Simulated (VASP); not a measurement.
Wanted: the native input for a VASP 6.6.1 run.

```
Task                   : single point
Functional             : PBE
Potentials or basis    : VASP PAW PBE potentials, release 64 (Al, O)
Cutoff                 : 520 eV
k mesh                 : 9 × 9 × 7
Occupations            : fermi-dirac, width 0.05 eV
Spin                   : no spin polarisation
Dipole correction      : no
Further INCAR settings : ALGO = Normal; EDIFF = 1e-06; NBANDS = 24
```

The structure of AlO2 lies in POSCAR:

```
AlO2
1.0
    1.4881620000     -5.4028330000      0.0000000000
    1.4881620000      5.4028330000      0.0000000000
    0.0000000000      0.0000000000      3.6466120000
Al O
2 4
Direct
    0.6509000000      0.3189700000      0.7669660000
    0.3378470000      0.6825270000      0.2514120000
    0.0771600000      0.9517560000      0.7294180000
    0.9591640000      0.0813070000      0.2431010000
    0.2982300000      0.7236910000      0.7490020000
    0.7094390000      0.2958690000      0.2516470000
```

This cell differs from its parent crystal: atoms moved at random.

One way to write it, as run:

INCAR

```
SYSTEM = AlO2
PREC = Accurate
ENCUT = 520
EDIFF = 1E-6
ISMEAR = -1
SIGMA = 0.05
LREAL = .FALSE.
LASPH = .TRUE.
NELM = 80
ALGO = Normal
ISIF = 2
LWAVE = .FALSE.
LCHARG = .TRUE.
GGA = PE
LELF = .TRUE.
LVHAR = .TRUE.
NBANDS = 24
```

KPOINTS

```
Automatic mesh
0
G
  9 9 7
  0 0 0
```

Potentials or basis: VASP PAW PBE potentials, release 64 (Al, O).

Run with:

```console
$ cat potpaw_PBE.64/Al/POTCAR potpaw_PBE.64/O/POTCAR > POTCAR
$ mpirun -np 1 vasp_std > vasp.out
```

It gave:

The pressure is 1.3 GPa and the largest force is 1.718 eV/Å. The band gap on the k mesh is zero (band 15 reaches 4.29 eV, above the bottom of band 16 at 3.86 eV).

Caveat: the cell differs from its parent crystal (atoms moved at random); forces of over 1 eV/Å act on the atoms, so gaps and moduli don't describe the material at rest.

Run time: 3.8 min on 1 thread of Intel(R) Xeon(R) Platinum 8559C (Emerald Rapids), on a shared host, peak memory 0.42 GiB.
